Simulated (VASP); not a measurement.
# BN (F-43m) in VASP: further runs

The runs below take BN through relaxation of cell and atoms, single point, with r2SCAN.

Everything below comes from runs of VASP 6.6.1. Logs are shortened: lines on timing, memory, paths and dates and some standing lists are left out, and cuts for length are marked.

## Step 1: The cell of the first run

Symmetry: F-43m, No. 216, cubic system. Conventional cell: a = 3.481 Å, b = 3.481 Å, c = 3.481 Å, α = 90.00°, β = 90.00°, γ = 90.00°. Within 2.0 Å of B (site symmetry -43m) lie 4 N at 1.51 Å. N (site symmetry -43m) has 4 B at 1.51 Å within 2.0 Å.

## Step 2: Relaxation of cell and atoms, r2SCAN, target pressure 51.9 GPa, at which the enthalpy is minimised

POSCAR reads:

```
BN
1.0
    0.0000000000      1.7406211898      1.7406211898
    1.7406211898      0.0000000000      1.7406211898
    1.7406211898      1.7406211898      0.0000000000
B N
1 1
Direct
    0.0000000000      0.0000000000      0.0000000000
    0.2500000000      0.2500000000      0.2500000000
```

INCAR.step1 reads:

```
SYSTEM = BN
PREC = Accurate
ENCUT = 660
ISMEAR = 0
SIGMA = 0.1
LREAL = .False.
LASPH = .True.
NELM = 120
GGA = PE
ALGO = Normal
EDIFF = 1E-5
LWAVE = .True.
LCHARG = .False.
GGA_COMPAT = .False.
IBRION = 2
ISIF = 3
EDIFFG = -0.005
NELMIN = 4
NSW = 100
```

INCAR.step2 reads:

```
SYSTEM = BN
PREC = Accurate
ENCUT = 660
EDIFF = 1E-7
ISMEAR = 0
SIGMA = 0.1
LREAL = .False.
LASPH = .True.
NELM = 120
ALGO = Normal
ISIF = 3
LWAVE = .False.
LCHARG = .False.
METAGGA = R2SCAN
LMIXTAU = .True.
IBRION = 2
NSW = 80
EDIFFG = -0.05
PSTRESS = 519.0
ISTART = 1
GGA_COMPAT = .False.
NELMIN = 4
```

KPOINTS reads:

```
regular mesh
0
Gamma
  10 10 10
  0 0 0
```

Potentials or basis: VASP PAW PBE potentials, release 64 (B, N).

The run is started by

```console
$ cat potpaw_PBE.64/B/POTCAR potpaw_PBE.64/N/POTCAR > POTCAR
$ cp INCAR.step1 INCAR
$ mpirun -np 1 vasp_std > vasp.out
$ cp INCAR.step2 INCAR
$ mpirun -np 1 vasp_std > vasp.out
```

OUTCAR:

```text
SYSTEM = BN
   PREC = Accurate
   ENCUT = 660
   EDIFF = 1E-7
   ISMEAR = 0
   LREAL = .False.
   LASPH = .True.
   NELM = 120
   ISIF = 3
   METAGGA = R2SCAN
   IBRION = 2
   NSW = 80
   EDIFFG = -0.05
   PSTRESS = 519.0
   ISTART = 1
   NELMIN = 4

 ion  position               nearest neighbor table
   1  0.000  0.000  0.000-   2 1.51   2 1.51   2 1.51   2 1.51
   2  0.250  0.250  0.250-   1 1.51   1 1.51   1 1.51   1 1.51

  LATTYP: Found a face centered cubic cell.
 ALAT       =     3.4812423796

  Lattice vectors:

 A1 = (   0.0000000000,   1.7406211898,   1.7406211898)
 A2 = (   1.7406211898,   0.0000000000,   1.7406211898)
 A3 = (   1.7406211898,   1.7406211898,   0.0000000000)

Analysis of symmetry for initial positions (statically):
=====================================================================
 Subroutine PRICEL returns:
 Original cell was already a primitive cell.

 Routine SETGRP: Setting up the symmetry group for a
 face centered cubic supercell.

 Subroutine GETGRP returns: Found 24 space group operations
 (whereof 24 operations were pure point group operations)
 out of a pool of 48 trial point group operations.

The static configuration has the point symmetry T_d .

Analysis of symmetry for dynamics (positions and initial velocities):
=====================================================================
 Subroutine PRICEL returns:
 Original cell was already a primitive cell.

 Routine SETGRP: Setting up the symmetry group for a
 face centered cubic supercell.

 Subroutine GETGRP returns: Found 24 space group operations
 (whereof 24 operations were pure point group operations)
 out of a pool of 48 trial point group operations.

The dynamic configuration has the point symmetry T_d .

 Subroutine INISYM returns: Found 24 space group operations
 (whereof 24 operations are pure point group operations),
 and found     1 'primitive' translations

----------------------------------------------------------------------------------------

                                     Primitive cell

  volume of cell :      10.5473

  direct lattice vectors                    reciprocal lattice vectors
     0.000000000  1.740621190  1.740621190    -0.287253771  0.287253771  0.287253771
     1.740621190  0.000000000  1.740621190     0.287253771 -0.287253771  0.287253771
     1.740621190  1.740621190  0.000000000     0.287253771  0.287253771 -0.287253771

  length of vectors
     2.461610094  2.461610094  2.461610094     0.497538125  0.497538125  0.497538125

  position of ions in fractional coordinates (direct lattice)
     0.000000000  0.000000000  0.000000000
     0.250000000  0.250000000  0.250000000

  ion indices of the primitive-cell ions
   primitive index   ion index
                 1           1
                 2           2

----------------------------------------------------------------------------------------

 KPOINTS: regular mesh

Automatic generation of k-mesh.
 Grid dimensions read from file:
 generate k-points for:   10   10   10

 Generating k-lattice:

  Cartesian coordinates                     Fractional coordinates (reciprocal lattice)
    -0.028725377  0.028725377  0.028725377     0.100000000  0.000000000  0.000000000
     0.028725377 -0.028725377  0.028725377     0.000000000  0.100000000  0.000000000
     0.028725377  0.028725377 -0.028725377     0.000000000  0.000000000  0.100000000

  Length of vectors
     0.049753813  0.049753813  0.049753813

  Shift w.r.t. Gamma in fractional coordinates (k-lattice)
     0.000000000  0.000000000  0.000000000

 Subroutine IBZKPT returns following result:
 ===========================================

 Found     47 irreducible k-points:

 Following reciprocal coordinates:
            Coordinates               Weight
  0.000000  0.000000  0.000000      1.000000
  0.100000  0.000000  0.000000      8.000000
  0.200000  0.000000  0.000000      8.000000
  0.300000  0.000000  0.000000      8.000000
  0.400000  0.000000  0.000000      8.000000
  0.500000  0.000000  0.000000      4.000000
[... 16 lines left out ...]
  0.300000  0.300000  0.000000      6.000000
  0.400000  0.300000  0.000000     24.000000
 [... further k-points ...]
   k-points           NKPTS =     47   k-points in BZ     NKDIM =     47   number of bands    NBANDS=      8
   number of dos      NEDOS =    301   number of ions     NIONS =      2
   total plane-waves  NPLWV =  13824
   dimension x,y,z NGX =    24 NGY =   24 NGZ =   24
   dimension x,y,z NGXF=    48 NGYF=   48 NGZF=   48
   ions per type =               1   1
   NGX,Y,Z   is equivalent  to a cutoff of  16.21, 16.21, 16.21 a.u.
   NGXF,Y,Z  is equivalent  to a cutoff of  32.42, 32.42, 32.42 a.u.
 SYSTEM =  BN
   PREC   = accura    normal or accurate (medium, high low for compatibility)
   ISTART =      1    job   : 0-new  1-cont  2-samecut
   ICHARG =      0    charge: 1-file 2-atom 10-const
   ISPIN  =      1    spin polarized calculation?
   LNONCOLLINEAR =      F non collinear calculations
   LSORBIT =      F    spin-orbit coupling
   LASPH  =      T    aspherical Exc in radial PAW
   ENCUT  =  660.0 eV  48.51 Ry    6.96 a.u.   5.16  5.16  5.16*2*pi/ulx,y,z
   NELM   =    120;   NELMIN=  4; NELMDL=  0     # of ELM steps
   EDIFF  = 0.1E-06   stopping-criterion for ELM
   LREAL  =      F    real-space projection
   EDIFFG = -.5E-01   stopping-criterion for IOM
   NSW    =     80    number of steps for IOM
   IBRION =      2    ionic relax: 0-MD 1-quasi-New 2-CG
   NFREE  =      1    steps in history (QN), initial steepest desc. (CG)
   ISIF   =      3    stress and relaxation
   ISYM   =      2    0-nonsym 1-usesym 2-fastsym
   POTIM  = 0.5000    time-step for ionic-motion
   TEBEG  =    0.0;   TEEND  =   0.0 temperature during run
   PSTRESS=  519.0 pullay stress
   NELECT =       8.0000    total number of electrons
   NUPDOWN=      -1.0000    fix difference up-down
   EMIN   =  10.00;   EMAX   =-10.00  energy-range for DOS
   EFERMI =   0.00;   METHOD = LEGACY
   ISMEAR =     0;   SIGMA  =   0.10  broadening in eV -4-tet -1-fermi 0-gaus
   EFERMI_NEDOS =   21; number of points for ismear=-14 and -15
   IALGO  =     38    algorithm
   IMIX   =      4    mixing-type and parameters
     AMIX     =   0.40;   BMIX     =  1.00
     AMIX_MAG =   1.60;   BMIX_MAG =  1.00
  volume/ion in A,a.u.               =       5.27        35.59
  Fermi-wavevector in a.u.,A,eV,Ry     =   1.492991  2.821344 30.327693  2.229023
  Thomas-Fermi vector in A             =   2.605449
   LORBIT       =      0    0 simple, 1 ext, 2 COOP (PROOUT), +10 PAW based schemes
   METAGGA = R2SCAN    functional components
   LHFCALC =     F    Hartree Fock is set to
   AEXX    =    0.0000 exact exchange contribution
   IVDW    =     0    specifies the selected vdW correction
   LEPSILON=     F    determine dielectric tensor
   LRPA    =     F    only Hartree local field effects (RPA)
 conjugate gradient relaxation of ions
 non-spin polarized calculation
 Gauss-broadening in eV      SIGMA  =   0.10
  energy-cutoff  :      660.00
  volume of cell :       10.55
 maximum number of plane-waves:       415
 NGX is ok and might be reduce to    24

--------------------------------------- Ionic step        1  -------------------------------------------

 number of electron       8.0000000 magnetization

 Free energy of the ion-electron system (eV)
  ---------------------------------------------------
  ext. energy  EPLUGINS =         0.00000000
  ---------------------------------------------------
  free energy    TOTEN  =       -18.98184601 eV

  energy without entropy =      -18.98184601  energy(sigma->0) =      -18.98184601

------------------------ aborting loop because EDIFF is reached ----------------------------------------

  FORCE on cell =-STRESS in cart. coord.  units (eV):
  Direction    XX          YY          ZZ          XY          YZ          ZX
  --------------------------------------------------------------------------------------
  -------------------------------------------------------------------------------------
  Total        3.5248629      3.5248629      3.5248629      0.0000000     -0.0000000      0.0000000
  in kB      535.4390239    535.4390239    535.4390239      0.0000000     -0.0000000      0.0000000
  external PRESSURE =      16.4390239 kB  Pullay stress =     519.0000000 kB
[... 61 lines left out ...]
  enthalpy is  TOTEN    =       -15.5648626188 eV   P V=        3.4434692082

--------------------------------------- Ionic step        3  -------------------------------------------

 number of electron       8.0000000 magnetization

 Free energy of the ion-electron system (eV)
  ---------------------------------------------------
  ext. energy  EPLUGINS =         0.00000000
  ---------------------------------------------------
  free energy    TOTEN  =       -18.99136601 eV

  energy without entropy =      -18.99136601  energy(sigma->0) =      -18.99136601

 E-fermi :   9.1794     XC(G=0): -14.2425

 val. band max:        8.6622621543   @ k =   0.0000   0.0000   0.0000
 cond. band min:      13.7658449267   @ k =   0.5000   0.5000   0.0000
 fundamental gap:      5.1035827724
 Fermi energy:         9.1793573316

 k-point     1 :       0.0000    0.0000    0.0000
  band No.  band energies     occupation
      1     -13.9680      2.00000
      2       8.6623      2.00000
      3       8.6623      2.00000
      4       8.6623      2.00000
      5      18.7303      0.00000
      6      18.7303      0.00000
      7      18.7303      0.00000
      8      21.6877      0.00000
[... 243 lines left out ...]
 k-point    24 :       0.4000    0.3000    0.0000
  band No.  band energies     occupation
      1      -9.6681      2.00000
      2       1.0700      2.00000
      3       3.4586      2.00000
      4       3.9325      2.00000
      5      15.6724      0.00000
      6      20.6893      0.00000
      7      26.8036      0.00000
      8      26.8059      0.00000

 [... further k-points ...]
[... 5 lines left out ...]
  --------------------------------------------------------------------------------------
  -------------------------------------------------------------------------------------
  Total        3.4272843      3.4272843      3.4272843      0.0000000      0.0000000     -0.0000000
  in kB      519.1916913    519.1916913    519.1916913      0.0000000      0.0000000     -0.0000000
  external PRESSURE =       0.1916913 kB  Pullay stress =     519.0000000 kB
[... 17 lines left out ...]
  FREE ENERGIE OF THE ION-ELECTRON SYSTEM (eV)
  ---------------------------------------------------
  free  energy   TOTEN  =       -18.9913660133 eV

  energy  without entropy=      -18.9913660133  energy(sigma->0) =      -18.99136601

  enthalpy is  TOTEN    =       -15.5653471350 eV   P V=        3.4260188783

 reached required accuracy - stopping structural energy minimisation
```

Wall time 82 s (1 thread of Intel Xeon 8481C, shared host); peak memory 0.14 GiB.

What came out:

```
Free energy                                                : -18.9914 eV
Relaxed volume                                             : 5.29 Å³/atom
Relaxed cell                                               : a = 2.464 Å, b = 2.464 Å, c = 2.464 Å, α = 60.00°, β = 60.00°, γ = 60.00°
Space group after relaxing (to 0.1 Å)                      : F-43m (No. 216)
Energy change on relaxing (the run minimises the enthalpy) : -4.8 meV/atom
Ionic steps                                                : 3
Pressure after relaxing                                    : 51.9 GPa
Band gap on the k mesh                                     : 5.10 eV (least direct gap 10.07 eV)
```

Step by step:
| step | energy change (eV) | largest force (eV/Å) | pressure (GPa) | volume (Å³) |
| --- | --- | --- | --- | --- |
| 1 | 0.0000 | 0.0000 | 53.54 | 10.55 |
| 2 | -0.0265 | 0.0000 | 49.05 | 10.63 |
| 3 | -0.0095 | 0.0000 | 51.92 | 10.58 |

Final structure:
```yaml
crystal:
  lattice:
    - [0.00000, 1.74221, 1.74221]
    - [1.74221, 0.00000, 1.74221]
    - [1.74221, 1.74221, 0.00000]
  atoms:
    - { symbol: B, position: [0.00000, 0.00000, 0.00000] }
    - { symbol: N, position: [0.25000, 0.25000, 0.25000] }
```

Levels at points of the mesh, in eV from the valence-band top:
```tsv
k point	band 2	band 3	band 4	band 5	band 6	band 7
(0.00, 0.00, 0.00)	0.00	0.00	0.00	10.07	10.07	10.07
(0.50, 0.00, 0.00)	-12.17	-2.24	-2.24	12.09	12.09	12.33
(0.50, 0.50, 0.00)	-10.10	-5.69	-5.69	5.10	10.46	21.09
```

Caveat: the cell is relaxed towards a set pressure, so the run minimises the enthalpy, not the energy; the PAW data sets were made with another functional, which shifts forces and pressure a little.

## Step 3: Single point, r2SCAN

This run uses another cell than the first one, of 4.53 Å³/atom.

POSCAR reads:

```
BN
1.0
    0.0000000000      1.6551532084      1.6551532084
    1.6551532084      0.0000000000      1.6551532084
    1.6551532084      1.6551532084      0.0000000000
B N
1 1
Direct
    0.0000000000      0.0000000000      0.0000000000
    0.2500000000      0.2500000000      0.2500000000
```

INCAR.step1 reads:

```
  PREC = Accurate
  ENCUT = 660
  ISMEAR = 0
  SIGMA = 0.01
  LREAL = F
  LASPH = T
  NELM = 120
  NBANDS = 11
  GGA = PE
  ALGO = Normal
  EDIFF = 1E-5
  LWAVE = T
  LCHARG = F
  GGA_COMPAT = F
```

INCAR.step2 reads:

```
  PREC = Accurate
  ENCUT = 660
  EDIFF = 1E-6
  ISMEAR = 0
  SIGMA = 0.01
  LREAL = F
  LASPH = T
  NELM = 120
  ALGO = Normal
  ISIF = 2
  LWAVE = F
  LCHARG = F
  METAGGA = R2SCAN
  LMIXTAU = T
  NBANDS = 11
  ISTART = 1
  GGA_COMPAT = F
```

KPOINTS reads:

```
Automatic mesh
0
Gamma
  12 12 12
```

Potentials or basis: VASP PAW PBE potentials, release 64 (B, N).

The run is started by

```console
$ cat potpaw_PBE.64/B/POTCAR potpaw_PBE.64/N/POTCAR > POTCAR
$ cp INCAR.step1 INCAR
$ mpirun -np 1 vasp_std > vasp.out
$ cp INCAR.step2 INCAR
$ mpirun -np 1 vasp_std > vasp.out
```

Wall time 34 s (1 thread of Intel Xeon 8481C, shared host); peak memory 0.13 GiB.

It converged, with:

| Item | Value |
| --- | --- |
| Free energy | -18.0251 eV |
| Pressure | 164.5 GPa |
| Band gap on the k mesh | 5.25 eV (least direct gap 10.82 eV) |

Levels at points of the mesh, in eV from the valence-band top:
| k point | band 2 | band 3 | band 4 | band 5 | band 6 | band 7 |
| --- | --- | --- | --- | --- | --- | --- |
| (0.00, 0.00, 0.00) | 0.00 | 0.00 | 0.00 | 10.82 | 10.82 | 10.82 |
| (0.50, 0.00, 0.00) | -13.85 | -2.59 | -2.59 | 12.93 | 12.93 | 14.65 |
| (0.50, 0.50, 0.00) | -11.32 | -6.61 | -6.61 | 5.25 | 11.35 | 23.88 |

Caveat: the cell stands under pressure; the PAW data sets were made with another functional, which shifts forces and pressure a little. A k mesh can miss the band edges.

## Step 4: Relaxation of cell and atoms, r2SCAN, target pressure 162 GPa, at which the enthalpy is minimised

This run uses another cell than the first one, of 4.53 Å³/atom.

POSCAR reads:

```
BN
1.0
    0.0000000000      1.6550729655      1.6550729655
    1.6550729655      0.0000000000      1.6550729655
    1.6550729655      1.6550729655      0.0000000000
B N
1 1
Direct
    0.0000000000      0.0000000000      0.0000000000
    0.2500000000      0.2500000000      0.2500000000
```

INCAR.step1 reads:

```
SYSTEM = BN
  PREC = Accurate
  ENCUT = 660
  ISMEAR = 0
  SIGMA = 0.1
  LREAL = .False.
  LASPH = .True.
  NELM = 120
  GGA = PE
  ALGO = Normal
  EDIFF = 1E-5
  LWAVE = .True.
  LCHARG = .False.
  GGA_COMPAT = .False.
  IBRION = 2
  ISIF = 3
  EDIFFG = -0.005
  NELMIN = 4
  NSW = 100
```

INCAR.step2 reads:

```
SYSTEM = BN
  PREC = Accurate
  ENCUT = 660
  EDIFF = 1E-7
  ISMEAR = 0
  SIGMA = 0.1
  LREAL = .False.
  LASPH = .True.
  NELM = 120
  ALGO = Normal
  ISIF = 3
  LWAVE = .False.
  LCHARG = .False.
  METAGGA = R2SCAN
  LMIXTAU = .True.
  IBRION = 2
  NSW = 80
  EDIFFG = -0.05
  PSTRESS = 1620.0
  ISTART = 1
  GGA_COMPAT = .False.
  NELMIN = 4
```

KPOINTS reads:

```
regular mesh
0
Gamma
  10 10 10
  0 0 0
```

The run is started by

```console
$ cat potpaw_PBE.64/B/POTCAR potpaw_PBE.64/N/POTCAR > POTCAR
$ cp INCAR.step1 INCAR
$ mpirun -np 1 vasp_std > vasp.out
$ cp INCAR.step2 INCAR
$ mpirun -np 1 vasp_std > vasp.out
```

It took 89 s on 1 thread of Intel Xeon 8481C, shared host; peak memory 0.13 GiB.

The run converged. Its results:

| Quantity | Value |
| --- | --- |
| Free energy | -18.0503 eV |
| Relaxed volume | 4.55 Å³/atom |
| Relaxed cell | a = 2.343 Å, b = 2.343 Å, c = 2.343 Å, α = 60.00°, β = 60.00°, γ = 60.00° |
| Space group after relaxing (to 0.1 Å) | F-43m (No. 216) |
| Energy change on relaxing (the run minimises the enthalpy) | -13.3 meV/atom |
| Ionic steps | 3 |
| Pressure after relaxing | 162.0 GPa |
| Band gap on the k mesh | 5.25 eV (least direct gap 10.81 eV) |

The path:
```tsv
step	energy change (eV)	largest force (eV/Å)	pressure (GPa)	volume (Å³)
1	0.0000	0.0000	164.72	9.07
2	-0.1010	0.0000	154.58	9.17
3	-0.0267	0.0000	161.99	9.09
```

Final structure:
```
B N
1.0
     0.00000    1.65666    1.65666
     1.65666    0.00000    1.65666
     1.65666    1.65666    0.00000
B N
1 1
Direct
  0.00000 0.00000 0.00000
  0.25000 0.25000 0.25000
```

Levels at points of the mesh, in eV from the valence-band top:
| k point | band 2 | band 3 | band 4 | band 5 | band 6 | band 7 |
| --- | --- | --- | --- | --- | --- | --- |
| (0.00, 0.00, 0.00) | 0.00 | 0.00 | 0.00 | 10.81 | 10.81 | 10.81 |
| (0.50, 0.00, 0.00) | -13.81 | -2.59 | -2.59 | 12.91 | 12.91 | 14.61 |
| (0.50, 0.50, 0.00) | -11.29 | -6.60 | -6.60 | 5.25 | 11.33 | 23.83 |

Caveat: the cell is relaxed towards a set pressure, so the run minimises the enthalpy, not the energy; the PAW data sets were made with another functional, which shifts forces and pressure a little.

(Continued in part 2 of 2.)
